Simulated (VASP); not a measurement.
# Hf4H3 (P-43m) in VASP: a series of runs, part 2 of 2

VASP 6.6.1.

## 3. Single point, PBE

The input, INCAR:

```
SYSTEM = Hf4H3
PREC = Accurate
ENCUT = 500
EDIFF = 1E-6
ISMEAR = 0
SIGMA = 0.2
LREAL = .FALSE.
LASPH = .TRUE.
NELM = 120
ALGO = Normal
ISIF = 2
LWAVE = .FALSE.
LCHARG = .FALSE.
GGA = PE
NBANDS = 30
GGA_COMPAT = .FALSE.
```

The input, KPOINTS:

```
Automatic mesh
0
G
  6 6 6
  0 0 0
```

The input, POSCAR:

```
Hf4H3
1.0
    4.6427323788      0.0000000000      0.0000000000
    0.0000000000      4.6427323788      0.0000000000
    0.0000000000      0.0000000000      4.6427323788
Hf H
4 3
Direct
    0.7389481386      0.7389481386      0.7389481386
    0.2610518614      0.2610518614      0.7389481386
    0.2610518614      0.7389481386      0.2610518614
    0.7389481386      0.2610518614      0.2610518614
    0.0000000000      0.0000000000      0.5000000000
    0.5000000000      0.0000000000      0.0000000000
    0.0000000000      0.5000000000      0.0000000000
```

Potentials or basis: VASP PAW PBE potentials, release 64 (Hf_pv, H).

Launch:

```
cat potpaw_PBE.64/Hf_pv/POTCAR potpaw_PBE.64/H/POTCAR > POTCAR
mpirun -np 1 vasp_std > vasp.out
```

OUTCAR:

```text
SYSTEM = Hf4H3
   PREC = Accurate
   ENCUT = 500
   EDIFF = 1E-6
   ISMEAR = 0
   LREAL = .FALSE.
   LASPH = .TRUE.
   NELM = 120
   ISIF = 2
   GGA = PE

 ion  position               nearest neighbor table
   1  0.739  0.739  0.739-   5 2.04   6 2.04   7 2.04   2 3.14   3 3.14   4 3.14   2 3.29   3 3.29
                             2 3.29   4 3.29   3 3.29   4 3.29   3 3.43   4 3.43   2 3.43
   2  0.261  0.261  0.739-   5 2.04   6 2.04   7 2.04   1 3.14   3 3.14   4 3.14   3 3.29   4 3.29
                             1 3.29   3 3.29   1 3.29   4 3.29   3 3.43   4 3.43   1 3.43
   3  0.261  0.739  0.261-   5 2.04   6 2.04   7 2.04   1 3.14   2 3.14   4 3.14   2 3.29   4 3.29
                             1 3.29   2 3.29   1 3.29   4 3.29   2 3.43   4 3.43   1 3.43
   4  0.739  0.261  0.261-   5 2.04   6 2.04   7 2.04   1 3.14   2 3.14   3 3.14   2 3.29   3 3.29
                             1 3.29   2 3.29   1 3.29   3 3.29   2 3.43   3 3.43   1 3.43
   5  0.000  0.000  0.500-   1 2.04   2 2.04   3 2.04   4 2.04
   6  0.500  0.000  0.000-   1 2.04   2 2.04   3 2.04   4 2.04
   7  0.000  0.500  0.000-   1 2.04   2 2.04   3 2.04   4 2.04

  LATTYP: Found a simple cubic cell.
 ALAT       =     4.6427323788

  Lattice vectors:

 A1 = (   4.6427323788,   0.0000000000,   0.0000000000)
 A2 = (   0.0000000000,   4.6427323788,   0.0000000000)
 A3 = (   0.0000000000,   0.0000000000,   4.6427323788)

Analysis of symmetry for initial positions (statically):
=====================================================================
 Subroutine PRICEL returns:
 Original cell was already a primitive cell.

 Routine SETGRP: Setting up the symmetry group for a
 simple cubic supercell.

 Subroutine GETGRP returns: Found 24 space group operations
 (whereof 24 operations were pure point group operations)
 out of a pool of 48 trial point group operations.

The static configuration has the point symmetry T_d .

Analysis of symmetry for dynamics (positions and initial velocities):
=====================================================================
[... 139 lines left out ...]
   LORBIT       =      0    0 simple, 1 ext, 2 COOP (PROOUT), +10 PAW based schemes
   GGA     = PE    functional components
   LHFCALC =     F    Hartree Fock is set to
   AEXX    =    0.0000 exact exchange contribution
   IVDW    =     0    specifies the selected vdW correction
   LEPSILON=     F    determine dielectric tensor
   LRPA    =     F    only Hartree local field effects (RPA)
 non-spin polarized calculation
 Gauss-broadening in eV      SIGMA  =   0.20
  energy-cutoff  :      500.00
  volume of cell :      100.07
 maximum number of plane-waves:      2562
 NGX is ok and might be reduce to    36

 number of electron      43.0000006 magnetization

 Free energy of the ion-electron system (eV)
  ---------------------------------------------------
  ext. energy  EPLUGINS =         0.00000000
  ---------------------------------------------------
  free energy    TOTEN  =       -51.72598689 eV

  energy without entropy =      -51.62994901  energy(sigma->0) =      -51.67796795

 E-fermi :   4.2601     XC(G=0): -11.1145

 val. band max:        4.2574648619   @ k =   0.3333   0.0000   0.0000
 cond. band min:       4.2899931561   @ k =   0.3333   0.3333   0.3333
 fundamental gap:      0.0325282943
 Fermi energy:         4.2600861844

 k-point     1 :       0.0000    0.0000    0.0000
  band No.  band energies     occupation
      1     -26.5383      2.00000
      2     -26.5351      2.00000
      3     -26.5351      2.00000
      4     -26.1797      2.00000
      5     -26.1797      2.00000
      6     -26.1797      2.00000
[... 649 lines left out ...]
     29       9.8015      0.00000
     30       9.8035      0.00000

------------------------ aborting loop because EDIFF is reached ----------------------------------------

  FORCE on cell =-STRESS in cart. coord.  units (eV):
  Direction    XX          YY          ZZ          XY          YZ          ZX
  --------------------------------------------------------------------------------------
  -------------------------------------------------------------------------------------
  Total       -0.3752278     -0.3752278     -0.3752278     -0.0000000     -0.0000000      0.0000000
  in kB       -6.0073732     -6.0073732     -6.0073732     -0.0000000     -0.0000000      0.0000000
  external PRESSURE =      -6.0073732 kB  Pullay stress =       0.0000000 kB

 VOLUME and BASIS-vectors are now :
 -----------------------------------------------------------------------------
  energy-cutoff  :      500.00
  volume of cell :      100.07
      direct lattice vectors                 reciprocal lattice vectors
     4.642732379  0.000000000  0.000000000     0.215390403  0.000000000  0.000000000
     0.000000000  4.642732379  0.000000000     0.000000000  0.215390403  0.000000000
     0.000000000  0.000000000  4.642732379     0.000000000  0.000000000  0.215390403

 POSITION                                       TOTAL-FORCE (eV/Angst)
 -----------------------------------------------------------------------------------
      3.43074      3.43074      3.43074         0.004728      0.004728      0.004728
      1.21199      1.21199      3.43074        -0.004728     -0.004728      0.004728
      1.21199      3.43074      1.21199        -0.004728      0.004728     -0.004728
      3.43074      1.21199      1.21199         0.004728     -0.004728     -0.004728
      0.00000      0.00000      2.32137        -0.000000     -0.000000     -0.000000
      2.32137      0.00000      0.00000        -0.000000      0.000000     -0.000000
      0.00000      2.32137      0.00000        -0.000000     -0.000000     -0.000000
 -----------------------------------------------------------------------------------
    total drift:                                0.000000      0.000000      0.000000

  FREE ENERGIE OF THE ION-ELECTRON SYSTEM (eV)
  ---------------------------------------------------
  free  energy   TOTEN  =       -51.7259868913 eV

  energy  without entropy=      -51.6299490131  energy(sigma->0) =      -51.67796795
```

stdout:

```text
POSCAR found type information on POSCAR HfH
 POSCAR found :  2 types and       7 ions
 scaLAPACK will be used
 LDA part: xc-table for (Slater+PW92), standard interpolation
 POSCAR, INCAR and KPOINTS ok, starting setup
 FFT: planning ... GRIDC
 FFT: planning ... GRID_SOFT
 FFT: planning ... GRID
 WAVECAR not read
 entering main loop
```

It took 48 s on 1 thread of Intel Xeon 8481C, shared host; peak memory 0.22 GiB.

What came out:

| Property | Result |
| --- | --- |
| Free energy | -51.7260 eV |
| Pressure | -0.6 GPa |
| Largest force | 0.008 eV/Å |
| Band gap on the k mesh | zero (an odd number of electrons rules out a gap without spin polarisation) |

Forces in eV/Å, atoms in the order of the input:
```
Hf   0.005  0.005  0.005
Hf  -0.005 -0.005  0.005
Hf  -0.005  0.005 -0.005
Hf   0.005 -0.005 -0.005
H    0.000  0.000  0.000
H    0.000  0.000  0.000
H    0.000  0.000  0.000
```

Levels at points of the mesh, in eV from the Fermi level:
```csv
k point,band 20,band 21,band 22,band 23,band 24,band 25
"(0.00, 0.00, 0.00)",0.32,0.32,0.92,1.13,1.13,1.13
"(0.50, 0.00, 0.00)",-0.76,-0.28,-0.26,0.86,1.67,1.83
"(0.50, 0.50, 0.00)",-0.60,-0.12,-0.12,0.05,0.20,2.19
"(0.50, 0.50, 0.50)",0.23,1.01,1.01,1.01,1.01,1.01
```

Caveat: spin-orbit coupling is left out, which moves the levels of the heavy elements; an odd number of electrons without spin polarisation forces a metal; a magnetic or distorted state may lie lower.

The gap in the log of VASP goes by the Fermi energy; the results here count the filled bands.